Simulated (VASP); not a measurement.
# C in VASP: a series of runs, part 2 of 2

VASP 6.6.1. Earlier steps stand in the parts before.

## Step 3: Single point, r2SCAN (shear of c along a, cell held: -2.0 %, then relaxed in part)

Contents of POSCAR:

```
C
1.0
    2.4562483219      0.0000000000      0.0000000000
    0.0000000000      4.2529223358      0.0000000000
   -0.1423110663      0.0000000000      7.1155533152
C
8
Direct
    0.5000081887      0.4166461020      0.7500696345
    0.4999918113      0.9166461020      0.2499303655
    0.4999918113      0.5833538980      0.2499303655
    0.5000081887      0.0833538980      0.7500696345
    0.0000081887      0.9166461020      0.7500696345
   -0.0000081887      0.4166461020      0.2499303655
   -0.0000081887      0.0833538980      0.2499303655
    0.0000081887      0.5833538980      0.7500696345
```

Contents of INCAR.step1:

```
ALGO = Normal
EDIFF = 1E-4
ENCUT = 520
GGA = PE
ISMEAR = 0
LASPH = T
LCHARG = F
LREAL = F
LWAVE = T
NBANDS = 26
NELM = 60
PREC = Accurate
SIGMA = 0.1
```

Contents of INCAR.step2:

```
ALGO = Normal
EDIFF = 1E-7
ENCUT = 520
ISIF = 2
ISMEAR = 0
ISTART = 1
LASPH = T
LCHARG = F
LMIXTAU = T
LREAL = F
LWAVE = F
METAGGA = R2SCAN
NBANDS = 26
NELM = 60
PREC = Accurate
SIGMA = 0.1
```

Contents of KPOINTS:

```
k-points
0
Gamma
  14 8 6
```

Potentials or basis: VASP PAW PBE potentials, release 64 (C).

Launch:

```console
cat potpaw_PBE.64/C/POTCAR > POTCAR
cp INCAR.step1 INCAR
mpirun -np 1 vasp_std > vasp.out
cp INCAR.step2 INCAR
mpirun -np 1 vasp_std > vasp.out
```

OUTCAR:

```text
EDIFF = 1E-7
   ENCUT = 520
   ISIF = 2
   ISMEAR = 0
   ISTART = 1
   LASPH = T
   LREAL = F
   METAGGA = R2SCAN
   NELM = 60
   PREC = Accurate

 ion  position               nearest neighbor table
   1  0.500  0.417  0.750-   4 1.42   8 1.42   8 1.42
   2  0.500  0.917  0.250-   3 1.42   7 1.42   7 1.42
   3  0.500  0.583  0.250-   2 1.42   6 1.42   6 1.42
   4  0.500  0.083  0.750-   1 1.42   5 1.42   5 1.42
   5  0.000  0.917  0.750-   8 1.42   4 1.42   4 1.42
   6  1.000  0.417  0.250-   7 1.42   3 1.42   3 1.42
   7  1.000  0.083  0.250-   6 1.42   2 1.42   2 1.42
   8  0.000  0.583  0.750-   5 1.42   1 1.42   1 1.42

  LATTYP: Found a simple monoclinic cell.
 ALAT       =     2.4562483219
 B/A-ratio  =     1.7314708362
 C/A-ratio  =     2.8974986853
 COS(beta)  =    -0.0199960012

  Lattice vectors:

 A1 = (   2.4562483219,   0.0000000000,   0.0000000000)
 A2 = (   0.0000000000,   4.2529223358,   0.0000000000)
 A3 = (  -0.1423110663,   0.0000000000,   7.1155533152)

Analysis of symmetry for initial positions (statically):
[... 211 lines left out ...]

 k-point     1 :       0.0000    0.0000    0.0000
  band No.  band energies     occupation
      1     -16.7460      2.00000
      2     -16.5609      2.00000
      3     -11.1885      2.00000
      4     -11.0514      2.00000
      5      -9.9499      2.00000
      6      -9.8427      2.00000
[... 685 lines left out ...]
     25      14.3391      0.00000
     26      14.3391      0.00000

 [... further k-points ...]

------------------------ aborting loop because EDIFF is reached ----------------------------------------

  FORCE on cell =-STRESS in cart. coord.  units (eV):
  Direction    XX          YY          ZZ          XY          YZ          ZX
  --------------------------------------------------------------------------------------
  -------------------------------------------------------------------------------------
  Total        0.5286274      0.4025007     -0.0109671      0.0000000      0.0000000      0.0431561
  in kB       11.3944109      8.6757865     -0.2363924      0.0000000      0.0000000      0.9302171
  external PRESSURE =       6.6112683 kB  Pullay stress =       0.0000000 kB

 VOLUME and BASIS-vectors are now :
 -----------------------------------------------------------------------------
  energy-cutoff  :      520.00
  volume of cell :       74.33
      direct lattice vectors                 reciprocal lattice vectors
     2.456248322  0.000000000  0.000000000     0.407124960  0.000000000  0.008142499
     0.000000000  4.252922336  0.000000000     0.000000000  0.235132439  0.000000000
    -0.142311066  0.000000000  7.115553315     0.000000000  0.000000000  0.140537209

 POSITION                                       TOTAL-FORCE (eV/Angst)
 -----------------------------------------------------------------------------------
      1.12140      1.77196      5.33716        -0.000011     -0.004683     -0.000194
      1.19254      3.89842      1.77839         0.000011     -0.004683      0.000194
      1.19254      2.48096      1.77839         0.000011      0.004683      0.000194
      1.12140      0.35450      5.33716        -0.000011      0.004683     -0.000194
     -0.10672      3.89842      5.33716        -0.000011     -0.004683     -0.000194
      2.42066      1.77196      1.77839         0.000011     -0.004683      0.000194
      2.42066      0.35450      1.77839         0.000011      0.004683      0.000194
     -0.10672      2.48096      5.33716        -0.000011      0.004683     -0.000194
 -----------------------------------------------------------------------------------
    total drift:                                0.000000      0.000000     -0.000000

  FREE ENERGIE OF THE ION-ELECTRON SYSTEM (eV)
  ---------------------------------------------------
  free  energy   TOTEN  =       -79.4941219757 eV

  energy  without entropy=      -79.4931383031  energy(sigma->0) =      -79.49363014
```

OUTCAR.step1:

```text
EDIFF = 1E-4
   ENCUT = 520
   GGA = PE
   ISMEAR = 0
[... 963 lines left out ...]
     -0.10672      3.89842      5.33716        -0.000009      0.000330     -0.000198
      2.42066      1.77196      1.77839         0.000009      0.000330      0.000198
      2.42066      0.35450      1.77839         0.000009     -0.000330      0.000198
     -0.10672      2.48096      5.33716        -0.000009     -0.000330     -0.000198
 -----------------------------------------------------------------------------------
    total drift:                                0.000000      0.000000     -0.000000

  FREE ENERGIE OF THE ION-ELECTRON SYSTEM (eV)
  ---------------------------------------------------
  free  energy   TOTEN  =       -73.7360054000 eV

  energy  without entropy=      -73.7349621594  energy(sigma->0) =      -73.73548378
```

Wall time 17 min (1 thread of Intel Xeon 8259CL, shared host); peak memory 0.38 GiB.

What came out:

| Item | Value |
| --- | --- |
| Free energy | -79.4941 eV |
| Pressure | 0.7 GPa |
| Largest force | 0.005 eV/Å |

Forces on the atoms (eV/Å):
```
C    0.000 -0.005  0.000
C    0.000 -0.005  0.000
C    0.000  0.005  0.000
C    0.000  0.005  0.000
C    0.000 -0.005  0.000
C    0.000 -0.005  0.000
C    0.000  0.005  0.000
C    0.000  0.005  0.000
```

Caveat: the cell differs from its parent crystal (shear of c along a, cell held: -2.0 %, then relaxed in part); the PAW data sets were made with another functional, which shifts forces and pressure a little.

## Step 4: Relaxation of cell and atoms, r2SCAN, target pressure 90 GPa, at which the enthalpy is minimised

Contents of POSCAR:

```
C
1.0
    1.1657626176     -2.0072324550      0.0000000000
    1.1657626176      2.0072324550      0.0000000000
    0.0000000000      0.0000000000      4.9968513298
C
4
Direct
    0.0836770248      0.9163229752      0.7500000000
    0.5836770248      0.4163229752      0.2500000000
    0.9163229752      0.0836770248      0.2500000000
    0.4163229752      0.5836770248      0.7500000000
```

Contents of INCAR.step1:

```
SYSTEM = C
PREC = Accurate
ENCUT = 600
ISMEAR = 0
SIGMA = 0.1
LREAL = .False.
LASPH = .True.
NELM = 80
GGA = PE
ALGO = Normal
EDIFF = 1E-4
LWAVE = .True.
LCHARG = .False.
```

Contents of INCAR.step2:

```
SYSTEM = C
PREC = Accurate
ENCUT = 600
EDIFF = 1E-6
ISMEAR = 0
SIGMA = 0.1
LREAL = .False.
LASPH = .True.
NELM = 80
ALGO = Normal
ISIF = 3
LWAVE = .False.
LCHARG = .False.
METAGGA = R2SCAN
LMIXTAU = .True.
IBRION = 2
NSW = 70
EDIFFG = -0.008
PSTRESS = 900.0
ISTART = 1
```

Contents of KPOINTS:

```
Automatic mesh
0
Gamma
  20 20 8
  0 0 0
```

Launch:

```console
cat potpaw_PBE.64/C/POTCAR > POTCAR
cp INCAR.step1 INCAR
mpirun -np 1 vasp_std > vasp.out
cp INCAR.step2 INCAR
mpirun -np 1 vasp_std > vasp.out
```

It took 2.4 h on 1 thread of Oxide Virtual Turin-like, shared host; peak memory 0.24 GiB.

It converged, with:

| Quantity | Value |
| --- | --- |
| Free energy | -37.5049 eV |
| Relaxed volume | 5.67 Å³/atom |
| Relaxed cell | a = 2.348 Å, b = 2.348 Å, c = 4.726 Å, α = 90.00°, β = 90.00°, γ = 119.54° |
| Space group after relaxing (to 0.1 Å) | Fmmm (No. 69) |
| Energy change on relaxing (the run minimises the enthalpy) | +62.3 meV/atom |
| Ionic steps | 15 |
| Pressure after relaxing | 90.0 GPa |
| Band gap on the k mesh | zero (bands 8 and 9 overlap by 0.77 eV) |

Stress tensor (GPa, compression positive):
```
89.93  0.00  0.00
 0.00 90.14  0.00
 0.00  0.00 90.06
```

Step by step:
```tsv
step	energy change (eV)	largest force (eV/Å)	pressure (GPa)	volume (Å³)
1	0.0000	0.0088	98.12	23.38
2	-0.3258	0.4924	39.25	24.33
3	-0.2836	0.1769	74.77	23.73
4	0.3911	0.7102	91.49	22.43
5	0.1889	0.4601	86.60	22.78
6	0.5624	2.0725	101.73	22.24
7	0.2410	0.0182	89.10	22.68
8	0.2421	0.0277	89.14	22.67
9	0.2882	0.0905	92.42	22.59
10	0.2562	0.0089	90.16	22.65
11	0.2560	0.0080	90.14	22.65
12	0.2517	0.0158	90.11	22.66
13	0.2521	0.0135	90.10	22.66
14	0.2465	0.0152	89.98	22.67
15	0.2493	0.0009	90.04	22.66
```

Final structure:
```yaml
crystal:
  lattice:
    - [1.18195, -2.02834, 0.00000]
    - [1.18195, 2.02834, 0.00000]
    - [0.00000, 0.00000, 4.72611]
  atoms:
    - { symbol: C, position: [0.08417, 0.91583, 0.75000] }
    - { symbol: C, position: [0.58417, 0.41583, 0.25000] }
    - { symbol: C, position: [0.91583, 0.08417, 0.25000] }
    - { symbol: C, position: [0.41583, 0.58417, 0.75000] }
```

Levels at points of the mesh, in eV from the Fermi level:
| k point | band 5 | band 6 | band 7 | band 8 | band 9 | band 10 | band 11 | band 12 |
| --- | --- | --- | --- | --- | --- | --- | --- | --- |
| (0.00, 0.00, 0.00) | -3.79 | -3.72 | -3.51 | -3.10 | 8.30 | 9.17 | 9.35 | 9.51 |
| (0.50, 0.00, 0.00) | -7.60 | -7.60 | -4.75 | -4.75 | 3.97 | 3.97 | 8.70 | 8.70 |
| (0.50, 0.50, 0.00) | -8.12 | -7.25 | -6.28 | -1.18 | 1.31 | 4.01 | 6.76 | 10.08 |
| (0.00, 0.00, 0.50) | -3.61 | -3.61 | -3.45 | -3.45 | 8.87 | 8.87 | 9.18 | 9.18 |
| (0.50, 0.00, 0.50) | -7.61 | -7.61 | -3.10 | -3.10 | 1.66 | 1.66 | 8.45 | 8.45 |
| (0.50, 0.50, 0.50) | -7.70 | -7.70 | -2.81 | -2.81 | 1.34 | 1.34 | 8.21 | 8.21 |

Caveat: the cell is relaxed towards a set pressure, so the run minimises the enthalpy, not the energy; the PAW data sets were made with another functional, which shifts forces and pressure a little.

## Step 5: Summary

| task | cell | k mesh | cutoff (eV) | pressure (GPa) |
| --- | --- | --- | --- | --- |
| single point | a = 2.407, b = 4.168, c = 7.201 Å, 8 atoms, atomic positions A | 14 × 8 × 6 | 520 | 18.2 |
| single point | a = 2.456, b = 4.253, c = 7.117 Å, angles 90.0, 91.1, 90.0°, 8 atoms, atomic positions B | 14 × 8 × 6 | 520 | 0.7 |
| relaxation of cell and atoms | relaxed to 90 GPa from a = 2.321, b = 2.321, c = 4.997 Å, angles 90.0, 90.0, 119.7°, 4 atoms, atomic positions C | 20 × 20 × 8 | 600 | 90.0 |

Alike in all rows: level r2SCAN; potentials or basis VASP PAW PBE potentials, release 64 (C); no spin polarisation; smearing gaussian 0.1 eV.

Caveats: the PAW data sets were made with another functional, which shifts forces and pressure a little; the stress differs along the axes, from -0 to 28 GPa (at least some runs); the cell is relaxed towards a set pressure, so the run minimises the enthalpy, not the energy (at least some runs).

Absolute energies hang on the potentials; compare differences alone.
